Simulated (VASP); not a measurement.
Input of a VASP 6.6.1 run:

File INCAR:

```
ALGO = Normal
EDIFF = 1E-6
ENCUT = 520
GGA = PE
ISIF = 2
ISMEAR = 0
LASPH = T
LCHARG = F
LREAL = F
LWAVE = F
NBANDS = 22
NELM = 80
PREC = Accurate
SIGMA = 0.1
```

Contents of KPOINTS:

```
k-points
0
Gamma
  10 10 10
```

The input POSCAR:

```
CrSbC3
1.0
    4.0338959060      0.0000000000      0.0000000000
    0.0000000000      4.0338959060      0.0000000000
    0.0000000000      0.0000000000      3.8680484055
Cr Sb C
1 1 3
Direct
    0.5000000000      0.5000000000      0.4607137417
    0.0000000000      0.0000000000      0.1569481001
    0.5000000000      0.5000000000      0.9324772401
    0.0000000000      0.5000000000      0.4549304590
    0.5000000000      0.0000000000      0.4549304590
```

Potentials or basis: VASP PAW PBE potentials, release 64 (Cr_pv, Sb, C).

Run with:

```sh
$ cat potpaw_PBE.64/Cr_pv/POTCAR potpaw_PBE.64/Sb/POTCAR potpaw_PBE.64/C/POTCAR > POTCAR
$ mpirun -np 1 vasp_std > vasp.out
```

**Question.** What does it give for the band gap on the k mesh?

**Answer.** Zero (an odd number of electrons rules out a gap without spin polarisation).

**Question.** Predict the largest force.

**Answer.** 0.032 eV/Å.

**Question.** Estimate the pressure.

**Answer.** -0.1 GPa.

Forces on the atoms (eV/Å):
```
Cr   0.000  0.000 -0.027
Sb   0.000  0.000 -0.032
C    0.000  0.000  0.021
C    0.000  0.000  0.019
C    0.000  0.000  0.019
```

Caveat: spin-orbit coupling is left out, which moves the levels of the heavy elements; the run has no spin polarisation. Spin polarisation is off, so any magnetic state and its effect on volume and gap are missing.

Run time: the PBE single point behind this (5 atoms in its input) took 1.8 min on one MPI rank of Intel Xeon Platinum 8559C (Emerald Rapids). The host was shared with other jobs.
